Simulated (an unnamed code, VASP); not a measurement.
This is a calculation of V for VASP 6.6.1.

POSCAR

```
V
1.0
   -1.5143500000      1.5143500000      1.5143500000
    1.5143500000     -1.5143500000      1.5143500000
    1.5143500000      1.5143500000     -1.5143500000
V
1
Direct
    0.0000000000      0.0000000000      0.0000000000
```

INCAR.step1

```
SYSTEM = V
  PREC = Accurate
  ENCUT = 600
  EDIFF = 1E-5
  ISMEAR = -1
  SIGMA = 0.05
  LREAL = .FALSE.
  LASPH = .TRUE.
  NELM = 150
  ALGO = Normal
  LWAVE = .TRUE.
  LCHARG = .FALSE.
  ISPIN = 2
  MAGMOM = 2
  LORBIT = 11
  LMAXMIX = 4
  GGA = PE
  NBANDS = 16
```

INCAR.step2

```
SYSTEM = V
  PREC = Accurate
  ENCUT = 600
  EDIFF = 1E-7
  ISMEAR = -1
  SIGMA = 0.05
  LREAL = .FALSE.
  LASPH = .TRUE.
  NELM = 150
  ALGO = Normal
  ISIF = 3
  LWAVE = .FALSE.
  LCHARG = .FALSE.
  ISPIN = 2
  MAGMOM = 2
  LORBIT = 11
  LMAXMIX = 4
  GGA = PE
  LHFCALC = .TRUE.
  HFSCREEN = 0.2079
  PRECFOCK = Normal
  IBRION = 2
  NSW = 60
  EDIFFG = -0.01
  ISTART = 1
```

Contents of KPOINTS:

```
Automatic mesh
0
G
  6 6 6
  0 0 0
```

Potentials or basis: VASP PAW PBE potentials, release 64 (V_sv).

Run with:

```sh
$ cat potpaw_PBE.64/V_sv/POTCAR > POTCAR
$ cp INCAR.step1 INCAR
$ mpirun -np 1 vasp_std > vasp.out
$ cp INCAR.step2 INCAR
$ mpirun -np 1 vasp_std > vasp.out
```

Q: Translate it to the unnamed code. Potentials there: unnamed-code PAW.

A: As run (the cutoff follows the program's own potentials):

input.yaml

```yaml
crystal:
  lattice:
    - [-1.51435, 1.51435, 1.51435]
    - [1.51435, -1.51435, 1.51435]
    - [1.51435, 1.51435, -1.51435]
  atoms:
    - { symbol: V, position: [0.0, 0.0, 0.0], spin: 2.0 }
hamiltonian:
  xc: hse06
  pseudopotentials: { kind: paw }
magnetization:
  spin_polarized: true
kpoints:
  mp_grid: { grid: [6, 6, 6] }
scf:
  occupations: { method: fermi_dirac, width: 0.05 }
output:
  forces: true
  stress: true
relax:
  f_tol: 0.01
  max_steps: 40
  cell: { stress_tol: 0.05 }
```

Potentials or basis: unnamed-code PAW.

Command:

```bash
$ dft run input.yaml --threads 2 --pin off --max-ram 5632MiB --backend cpu --events-out ev --progress --plain --runs-dir out
```

Both were run:

|  | VASP | unnamed code | unnamed code less VASP |
| --- | --- | --- | --- |
| gap on the k mesh at the Fermi level, each at its own relaxed structure (eV) | none | none | - |
| net moment per atom (μB) | 0.78 | 0.78 | 0.000 |
| size of the moment on the site where the two differ most (μB) | 0.67 | 0.63 | -0.040 |
| relaxed volume (Å³/atom) | 13.33 | 13.30 | -0.034 |
| relaxed length of the cell vector where the two differ most in proportion (Å) | 2.587 | 2.585 | -0.0022 |

Site moments also hang on the region over which each program counts them. A gap of «none» marks a metal or a gap that the smearing closes.

The k mesh is coarse, so the values compare programs but aren't converged. Noted on the unnamed code's run: the magnetic or orbital state may not be the lowest; the plane-wave basis is chosen anew once the cell has moved, so the energies of steps on either side of that aren't comparable.

Time and hardware:

|  | VASP | unnamed code |
| --- | --- | --- |
| wall time | not given | 84 s |
| run on | 1 core | 2 threads |
| processor | virtual AMD Turin | Intel Xeon at 2.7 GHz |
| launch command | `mpirun -np 1 vasp_std > vasp.out` | `dft run input.yaml --threads 2 --pin off --max-ram 5632MiB --backend cpu --events-out ev --progress --plain --runs-dir out` |

Each time is that of a single run on a host shared with other jobs, which can slow it. The unnamed code's time covers its whole relaxation, of 5 steps. The unnamed code was a development build. These times show the scale of the cost.
